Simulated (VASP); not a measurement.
# Si16B (a cell with a defect) in VASP: single point with PBE

Aim: the single point of Si16B (a cell with a defect) with PBE.

Program: VASP 6.6.1. These are calculated values, not measurements. Logs are shortened: lines on timing, memory, paths and dates and some standing lists are left out, and cuts for length are marked.

## 1. The cell of the first run

The cell holds a defect, 17 atoms: a = 7.679 Å, b = 7.679 Å, c = 7.679 Å, α = 60.00°, β = 60.00°, γ = 60.00°.

## 2. Single point, PBE, collinear spin

Input file INCAR:

```
SYSTEM = Si16B
ALGO     = Normal         ! electronic algorithm
EDIFF    = 1E-6           ! SCF threshold, eV
ENCUT    = 520            ! plane-wave cutoff, eV
GGA      = PE             ! functional
ISIF     = 2              ! what is computed and relaxed
ISMEAR   = -1             ! smearing method
ISPIN    = 2              ! spin polarisation
LASPH    = .TRUE.         ! aspherical terms in the spheres
LCHARG   = .FALSE.        ! write CHGCAR
LORBIT   = 11             ! projections on sites
LREAL    = Auto         
LWAVE    = .FALSE.        ! write WAVECAR
MAGMOM   = 0 0 0 0 0 0 0 0 0 0 0 0 0 0 0 0 1 ! initial moments
NBANDS   = 52             ! bands
NELM     = 150            ! most SCF steps
PREC     = Accurate       ! precision mode
SIGMA    = 0.02           ! smearing width, eV
```

Input file KPOINTS:

```
k-points
0
G
  2 2 2
  0 0 0
```

Input file POSCAR:

```
Si16B
1.0
    0.0000000000      5.4300000000      5.4300000000
    5.4300000000      0.0000000000      5.4300000000
    5.4300000000      5.4300000000      0.0000000000
Si B
16 1
Direct
    0.0024361331     -0.0033299726      0.0027919378
    0.1260051662      0.1224095439      0.1257634266
    0.0025199378     -0.0034070792      0.4981205188
    0.1168531213      0.1273695174      0.6279048552
   -0.0003898847      0.4987401908      0.0009349626
    0.1251293182      0.6247387040      0.1254364631
    0.0021790042      0.5024276567      0.4977405711
    0.1250553918      0.6246222561      0.6249353470
    0.4979760632     -0.0027340836      0.0024329691
    0.6284422999      0.1283878412      0.1147757249
    0.5008588123      0.0034056350      0.4976394492
    0.6283614233      0.1282705734      0.6283466302
    0.4971281178      0.5024619882      0.0025782195
    0.6234218924      0.6254075276      0.1255744828
    0.4970878697      0.5025127213      0.4978818232
    0.6267051697      0.6189964582      0.6271827581
    0.7522363637      0.2587357218      0.7438946610
```

Potentials or basis: VASP PAW PBE potentials, release 64 (Si, B).

The run is started by

```bash
$ cat potpaw_PBE.64/Si/POTCAR potpaw_PBE.64/B/POTCAR > POTCAR
$ mpirun -np 1 vasp_std > vasp.out
```

OUTCAR:

```text
SYSTEM = Si16B
   EDIFF = 1E-6
   ENCUT = 520
   GGA = PE
   ISIF = 2
   ISMEAR = -1
   ISPIN = 2
   LASPH = .TRUE.
   LORBIT = 11
   LREAL = Auto
   NELM = 150
   PREC = Accurate

 ion  position               nearest neighbor table
   1  0.002  0.997  0.003-   6 2.33   2 2.33  10 2.35   4 2.35
   2  0.126  0.122  0.126-   9 2.33   1 2.33   3 2.33   5 2.36
   3  0.003  0.997  0.498-   8 2.33   2 2.33  12 2.35   4 2.35
   4  0.117  0.127  0.628-  17 2.29   1 2.35   3 2.35   7 2.35  11 2.41
   5  1.000  0.499  0.001-   8 2.36   6 2.36  14 2.36   2 2.36
   6  0.125  0.625  0.125-   1 2.33  13 2.33   7 2.33   5 2.36
   7  0.002  0.502  0.498-   8 2.33   6 2.33   4 2.35  16 2.35
   8  0.125  0.625  0.625-   3 2.33  15 2.33   7 2.33   5 2.36
   9  0.498  0.997  0.002-  14 2.33   2 2.33  10 2.35  12 2.35
  10  0.628  0.128  0.115-  17 2.33   9 2.35   1 2.35  13 2.35  11 2.40
  11  0.501  0.003  0.498-  10 2.40  12 2.40   4 2.41  16 2.41
  12  0.628  0.128  0.628-  17 2.32   9 2.35   3 2.35  15 2.35  11 2.40
  13  0.497  0.502  0.003-   6 2.33  14 2.33  10 2.35  16 2.35
  14  0.623  0.625  0.126-   9 2.33  13 2.33  15 2.33   5 2.36
  15  0.497  0.503  0.498-   8 2.33  14 2.33  12 2.35  16 2.35
  16  0.627  0.619  0.627-  17 2.26  13 2.35  15 2.35   7 2.35  11 2.41
  17  0.752  0.259  0.744-  16 2.26   4 2.29  12 2.32  10 2.33

  LATTYP: Found a face centered cubic cell.
 ALAT       =    10.8600000000

  Lattice vectors:

 A1 = (   0.0000000000,   5.4300000000,   5.4300000000)
 A2 = (   5.4300000000,   0.0000000000,   5.4300000000)
 A3 = (   5.4300000000,   5.4300000000,   0.0000000000)

Analysis of symmetry for initial positions (statically):
=====================================================================
 Subroutine PRICEL returns:
 Original cell was already a primitive cell.

 Routine SETGRP: Setting up the symmetry group for a
 face centered cubic supercell.

 Subroutine GETGRP returns: Found  1 space group operations
 (whereof  1 operations were pure point group operations)
 out of a pool of 48 trial point group operations.

The static configuration has the point symmetry C_1 .

Analysis of symmetry for dynamics (positions and initial velocities):
=====================================================================
 Subroutine PRICEL returns:
 Original cell was already a primitive cell.

 Routine SETGRP: Setting up the symmetry group for a
 face centered cubic supercell.

 Subroutine GETGRP returns: Found  1 space group operations
 (whereof  1 operations were pure point group operations)
 out of a pool of 48 trial point group operations.

The dynamic configuration has the point symmetry C_1 .

Analysis of structural, dynamic, and magnetic symmetry:
=====================================================================
 Subroutine PRICEL returns:
 Original cell was already a primitive cell.

 Routine SETGRP: Setting up the symmetry group for a
 face centered cubic supercell.

 Subroutine GETGRP returns: Found  1 space group operations
 (whereof  1 operations were pure point group operations)
 out of a pool of 48 trial point group operations.

The overall configuration has the point symmetry C_1 .

 Subroutine INISYM returns: Found  1 space group operations
 (whereof  1 operations are pure point group operations),
 and found     1 'primitive' translations

----------------------------------------------------------------------------------------

                                     Primitive cell

  volume of cell :     320.2060

  direct lattice vectors                    reciprocal lattice vectors
     0.000000000  5.430000000  5.430000000    -0.092081031  0.092081031  0.092081031
     5.430000000  0.000000000  5.430000000     0.092081031 -0.092081031  0.092081031
     5.430000000  5.430000000  0.000000000     0.092081031  0.092081031 -0.092081031

  length of vectors
     7.679179644  7.679179644  7.679179644     0.159489025  0.159489025  0.159489025

  position of ions in fractional coordinates (direct lattice)
     0.002436133  0.996670027  0.002791938
     0.126005166  0.122409544  0.125763427
     0.002519938  0.996592921  0.498120519
     0.116853121  0.127369517  0.627904855
     0.999610115  0.498740191  0.000934963
     0.125129318  0.624738704  0.125436463
[... 9 lines left out ...]
     0.626705170  0.618996458  0.627182758
     0.752236364  0.258735722  0.743894661

  ion indices of the primitive-cell ions
[... 62 lines left out ...]
   NGXF,Y,Z  is equivalent  to a cutoff of  25.98, 25.98, 25.98 a.u.
 SYSTEM =  Si16B
   PREC   = accura    normal or accurate (medium, high low for compatibility)
   ISTART =      0    job   : 0-new  1-cont  2-samecut
   ICHARG =      2    charge: 1-file 2-atom 10-const
   ISPIN  =      2    spin polarized calculation?
   LNONCOLLINEAR =      F non collinear calculations
   LSORBIT =      F    spin-orbit coupling
   LASPH  =      T    aspherical Exc in radial PAW
   ENCUT  =  520.0 eV  38.22 Ry    6.18 a.u.  14.28 14.28 14.28*2*pi/ulx,y,z
   NELM   =    150;   NELMIN=  2; NELMDL= -5     # of ELM steps
   EDIFF  = 0.1E-05   stopping-criterion for ELM
   LREAL  =      T    real-space projection
   EDIFFG = 0.1E-04   stopping-criterion for IOM
   NSW    =      0    number of steps for IOM
   IBRION =     -1    ionic relax: 0-MD 1-quasi-New 2-CG
   NFREE  =      0    steps in history (QN), initial steepest desc. (CG)
   ISIF   =      2    stress and relaxation
   ISYM   =      2    0-nonsym 1-usesym 2-fastsym
   POTIM  = 0.5000    time-step for ionic-motion
   TEBEG  =    0.0;   TEEND  =   0.0 temperature during run
   PSTRESS=    0.0 pullay stress
   NELECT =      67.0000    total number of electrons
   NUPDOWN=      -1.0000    fix difference up-down
   EMIN   =  10.00;   EMAX   =-10.00  energy-range for DOS
   EFERMI =   0.00;   METHOD = LEGACY
   ISMEAR =    -1;   SIGMA  =   0.02  broadening in eV -4-tet -1-fermi 0-gaus
   EFERMI_NEDOS =   21; number of points for ismear=-14 and -15
   IALGO  =     38    algorithm
   IMIX   =      4    mixing-type and parameters
     AMIX     =   0.40;   BMIX     =  1.00
     AMIX_MAG =   1.60;   BMIX_MAG =  1.00
  volume/ion in A,a.u.               =      18.84       127.11
  Fermi-wavevector in a.u.,A,eV,Ry     =   0.971904  1.836632 12.852022  0.944597
  Thomas-Fermi vector in A             =   2.102159
   LORBIT       =     11    0 simple, 1 ext, 2 COOP (PROOUT), +10 PAW based schemes
   GGA     = PE    functional components
   LHFCALC =     F    Hartree Fock is set to
   AEXX    =    0.0000 exact exchange contribution
   IVDW    =     0    specifies the selected vdW correction
   LEPSILON=     F    determine dielectric tensor
   LRPA    =     F    only Hartree local field effects (RPA)
 spin polarized calculation
  energy-cutoff  :      520.00
  volume of cell :      320.21
 maximum number of plane-waves:      8646
 NGX is ok and might be reduce to    60

 number of electron      67.0000000 magnetization      -0.0001953

 number of electron      67.0000000 magnetization       0.0000109

 Free energy of the ion-electron system (eV)
  ---------------------------------------------------
  ext. energy  EPLUGINS =         0.00000000
  ---------------------------------------------------
  free energy    TOTEN  =       -88.61924988 eV

  energy without entropy =      -88.61907837  energy(sigma->0) =      -88.61916412

 E-fermi :   6.3577     XC(G=0):  -9.5683

 val. band max:        6.2214653762   @ k =   0.0000   0.0000   0.5000
 cond. band min:       6.4852812451   @ k =   0.0000   0.0000   0.0000
 fundamental gap:      0.2638158690
 Fermi energy:         6.3576817449

 spin component 1

 k-point     1 :       0.0000    0.0000    0.0000
  band No.  band energies     occupation
      1      -6.2735      1.00000
      2      -3.8752      1.00000
      3      -3.8191      1.00000
      4      -3.8077      1.00000
      5      -3.8003      1.00000
      6      -2.4364      1.00000
[... 373 lines left out ...]
     44      10.0363      0.00000
     45      10.1905      0.00000
 Fermi energy:         6.3576817449

 spin component 2

 k-point     1 :       0.0000    0.0000    0.0000
  band No.  band energies     occupation
      1      -6.2735      1.00000
      2      -3.8752      1.00000
      3      -3.8191      1.00000
      4      -3.8077      1.00000
      5      -3.8003      1.00000
      6      -2.4364      1.00000
[... 373 lines left out ...]
     44      10.0363      0.00000
     45      10.1905      0.00000
 [bands above 45 left out]

------------------------ aborting loop because EDIFF is reached ----------------------------------------

  FORCE on cell =-STRESS in cart. coord.  units (eV):
  Direction    XX          YY          ZZ          XY          YZ          ZX
  --------------------------------------------------------------------------------------
  -------------------------------------------------------------------------------------
  Total        6.2822638      6.2802140      6.2665762     -0.1260303     -0.0279861      0.0441594
  in kB       31.4338278     31.4235714     31.3553334     -0.6306030     -0.1400310      0.2209551
  external PRESSURE =      31.4042442 kB  Pullay stress =       0.0000000 kB

 VOLUME and BASIS-vectors are now :
 -----------------------------------------------------------------------------
  energy-cutoff  :      520.00
  volume of cell :      320.21
      direct lattice vectors                 reciprocal lattice vectors
     0.000000000  5.430000000  5.430000000    -0.092081031  0.092081031  0.092081031
     5.430000000  0.000000000  5.430000000     0.092081031 -0.092081031  0.092081031
     5.430000000  5.430000000  0.000000000     0.092081031  0.092081031 -0.092081031

 POSITION                                       TOTAL-FORCE (eV/Angst)
 -----------------------------------------------------------------------------------
      5.42708      0.02839      5.42515         0.003906     -0.016341      0.030779
      1.34758      1.36710      1.34889         0.006008     -0.001368     -0.012142
      8.11629      2.71848      5.42518         0.017538     -0.008081      0.028341
      4.10114      4.04404      1.32613        -0.005638      0.005272     -0.014933
      2.71324      5.43296      8.13604        -0.008267      0.008408     -0.023349
      4.07345      1.36057      4.07178         0.006511     -0.007119     -0.000916
[... 9 lines left out ...]
      6.76675      6.80861      6.76416         0.014945     -0.014011      0.002444
      5.44428      8.12399      5.48958        -0.009229      0.007530     -0.005117
 -----------------------------------------------------------------------------------
    total drift:                                0.000581     -0.001502      0.001578

  FREE ENERGIE OF THE ION-ELECTRON SYSTEM (eV)
  ---------------------------------------------------
  free  energy   TOTEN  =       -88.6192498802 eV

  energy  without entropy=      -88.6190783661  energy(sigma->0) =      -88.61916412

 total charge

# of ion       s       p       d       tot
------------------------------------------
    1        0.756   0.935   0.000   1.691
    2        0.741   0.957   0.000   1.698
    3        0.756   0.934   0.000   1.690
    4        0.738   0.944   0.000   1.682
    5        0.741   0.956   0.000   1.697
    6        0.742   0.957   0.000   1.699
[... 9 lines left out ...]
   16        0.738   0.945   0.000   1.683
   17        0.824   0.764   0.000   1.588
--------------------------------------------------
tot         12.806  15.814   0.000  28.620

 magnetization (x)

# of ion       s       p       d       tot
------------------------------------------
    1        0.000  -0.000   0.000  -0.000
    2        0.000   0.000   0.000   0.000
    3        0.000  -0.000   0.000  -0.000
    4       -0.000   0.000   0.000  -0.000
    5       -0.000  -0.000   0.000  -0.000
    6        0.000   0.000   0.000   0.000
[... 9 lines left out ...]
   16       -0.000   0.000   0.000  -0.000
   17       -0.000  -0.000   0.000  -0.000
--------------------------------------------------
tot         -0.000  -0.000   0.000  -0.000
```

It took 10 min on 1 thread of Intel Xeon (Emerald Rapids), shared host; peak memory 0.7 GiB.

Results:

```yaml
Free_energy: -88.6192 eV
Pressure: 3.1 GPa
Largest_force: 0.037 eV/Å
Net_moment: 0.00 μB per cell
Valence_electrons_inside_the_program's_atomic_spheres: Si 1.69, 1.70, 1.68, 1.67 (each value once); B 1.59
```

Forces in eV/Å, atoms in the order of the input:
```
Si   0.004 -0.016  0.031
Si   0.006 -0.001 -0.012
Si   0.018 -0.008  0.028
Si  -0.006  0.005 -0.015
Si  -0.008  0.008 -0.023
Si   0.007 -0.007 -0.001
Si  -0.004  0.002 -0.037
Si   0.008 -0.007  0.004
Si   0.004 -0.011  0.006
Si  -0.018 -0.007  0.006
Si   0.007  0.000 -0.029
Si   0.006  0.018  0.006
Si  -0.024 -0.001  0.020
Si  -0.002  0.006  0.000
Si  -0.003  0.025  0.018
Si   0.015 -0.014  0.002
B   -0.009  0.008 -0.005
```

Stress tensor (GPa, compression positive):
```
 3.14 -0.06  0.02
-0.06  3.14 -0.01
 0.02 -0.01  3.14
```

Caveat: the k points lie up to 0.50 Å⁻¹ apart.
